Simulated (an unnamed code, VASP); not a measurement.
## One calculation of Na, two programs

```
CELL_PARAMETERS angstrom
3.76080 0.00000 0.00000
-1.88040 3.25694 0.00000
0.00000 0.00000 23.67413
ATOMIC_POSITIONS crystal
Na 0.33333 0.66667 0.75000
Na 0.66667 0.33333 0.87500
Na 0.00000 0.00000 0.00000
Na 0.33333 0.66667 0.12500
Na 0.66667 0.33333 0.25000
Na 0.33333 0.66667 0.37500
Na 0.00000 0.00000 0.50000
Na 0.66667 0.33333 0.62500
```

Alike in both runs: functional PBE; k mesh 6 × 6 × 1; occupations gaussian, width 0.1 eV; no spin polarisation.

The unnamed code relaxed the structure, and its values are those at the end. VASP's run is a single point on that final structure, the one shown.

```csv
,VASP,unnamed code
version,VASP 6.6.1,unnamed code
potentials or method,"VASP PAW PBE potentials, release 64 (Na_pv)","scalar-relativistic, plane waves, PAW"
plane-wave cutoff (eV),520,420
valence electrons in the cell,56,72
```

|  | VASP | unnamed code | unnamed code less VASP |
| --- | --- | --- | --- |
| gap on the k mesh at the Fermi level (eV) | none | none | - |
| pressure (GPa) | 0.2 | 0.2 | -0.06 |

A gap of «none» marks a metal or a gap that the smearing closes. With one functional, cell and mesh, what is left measures potentials, basis and numerics. VASP's potentials hold 56 valence electrons a cell and the unnamed code's 72, so a difference there can come from the potentials and not from the codes.

How long it took:

- unnamed code: 26 s of wall time on 1 thread of an Arm Neoverse V2, started by `dft run input.yaml --threads 1 --pin off --max-ram 2560MiB --backend cpu --events-out ev --progress --plain --runs-dir out`.

Each time is that of a single run on a host shared with other jobs, which can slow it. The unnamed code's time covers its whole relaxation, of 7 steps. The unnamed code was a development build. These times show the scale of the cost.
